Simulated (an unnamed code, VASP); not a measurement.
## Two plane-wave programs on Pd

Contents of INCAR:

```
PREC = Accurate
ENCUT = 520
EDIFF = 1E-6
ISMEAR = -1
SIGMA = 0.05
LREAL = False
LASPH = True
NELM = 150
ALGO = Normal
ISIF = 2
LWAVE = False
LCHARG = True
ISPIN = 2
MAGMOM = 0.458 0.458
LORBIT = 11
LMAXMIX = 4
GGA = PE
LELF = True
LVHAR = True
NBANDS = 21
```

The input KPOINTS:

```
regular mesh
0
Gamma
  15 15 15
```

The input POSCAR:

```
Pd
1.0
    0.0000000000      2.8246351963      2.8246351963
    2.8246351963      0.0000000000      2.8246351963
    2.8246351963      2.8246351963      0.0000000000
Pd
2
Direct
    0.1250000000      0.1250000000      0.1250000000
    0.8750000000      0.8750000000      0.8750000000
```

Input for the unnamed code:

```yaml
crystal:
  lattice:
    - [0.0, 2.8246351963, 2.8246351963]
    - [2.8246351963, 0.0, 2.8246351963]
    - [2.8246351963, 2.8246351963, 0.0]
  atoms:
    - { symbol: Pd, position: [0.125, 0.125, 0.125], spin: 0.458 }
    - { symbol: Pd, position: [0.875, 0.875, 0.875], spin: 0.458 }
hamiltonian:
  xc: pbe
  pseudopotentials:
    kind: paw
    paw:
      Pd: "pseudopotentials/Pd.paw"
basis:
  ecutwfc: 420
  fft_grid_basis: typed
kpoints:
  mp_grid: { grid: [15, 15, 15], shift: [0, 0, 0] }
magnetization:
  spin_polarized: true
scf:
  occupations: { method: fermi_dirac, width: 0.05 }
output:
  stress: true
```

Alike in both runs: task single point; functional PBE; k mesh 15 × 15 × 15; occupations fermi-dirac, width 0.05 eV; collinear spin.

|  | VASP | unnamed code |
| --- | --- | --- |
| version | VASP 6.6.1 | unnamed code |
| potentials or method | VASP PAW PBE potentials, release 64 (Pd) | plane waves (420 eV) with PAW, scalar-relativistic |
| plane-wave cutoff (eV) | 520 | 420 |
| valence electrons in the cell | 20 | 36 |

```tsv
	VASP	unnamed code	unnamed code less VASP
pressure (GPa)	6.5	7.0	+0.50
net moment per atom (μB)	0.49	0.49	0.000
size of the moment on the site where the two differ most (μB)	0.47	0.47	-0.004
```

Site moments also hang on the region over which each program counts them. The functional is the same, so the differences come from potentials, cutoffs and numerics. VASP's potentials hold 20 valence electrons a cell and the unnamed code's 36, so a difference there can come from the potentials and not from the codes.
